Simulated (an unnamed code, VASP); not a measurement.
**Two plane-wave programs on Ga3O2**

```
CELL_PARAMETERS angstrom
3.53588 0.00000 0.00000
0.00000 3.53588 0.00000
0.00000 0.00000 8.07541
ATOMIC_POSITIONS crystal
Ga 0.00000 0.00000 0.69071
Ga 0.00000 0.00000 0.30929
Ga 0.50000 0.50000 0.50000
O 0.00000 0.00000 0.08487
O 0.00000 0.00000 0.91513
```

Alike in both runs: functional PBE; k mesh 6 × 6 × 2; occupations gaussian, width 0.1 eV; no spin polarisation.

The unnamed code relaxed the structure, and its values are those at the end. VASP's run is a single point on that final structure, the one shown.

|  | VASP | unnamed code |
| --- | --- | --- |
| version | VASP 6.6.1 | unnamed code |
| potentials or method | VASP PAW PBE potentials, release 64 (Ga_d, O_h) | scalar-relativistic, plane waves, PAW |
| plane-wave cutoff (eV) | 1340 | 420 |
| valence electrons in the cell | 51 | 51 |

```tsv
	VASP	unnamed code	unnamed code less VASP
gap on the k mesh at the Fermi level (eV)	none	none	-
pressure (GPa)	0.2	0.2	+0.01
rms of the force components (eV/Å)	0.027	0.014	-0.0129
```

A gap of «none» marks a metal or a gap that the smearing closes.

The k mesh is coarse, so the values compare programs but aren't converged.

Time and hardware:

- unnamed code: 16 s of wall time on 1 thread of an Intel Xeon Platinum 8259CL (Skylake/Cascade Lake), started by `dft run input.yaml --threads 1 --pin off --max-ram 2560MiB --backend cpu --events-out ev --progress --plain --runs-dir out`.

Each time is that of a single run on a host shared with other jobs, which can slow it. The unnamed code's time covers its whole relaxation, of 4 steps. The unnamed code was a development build.
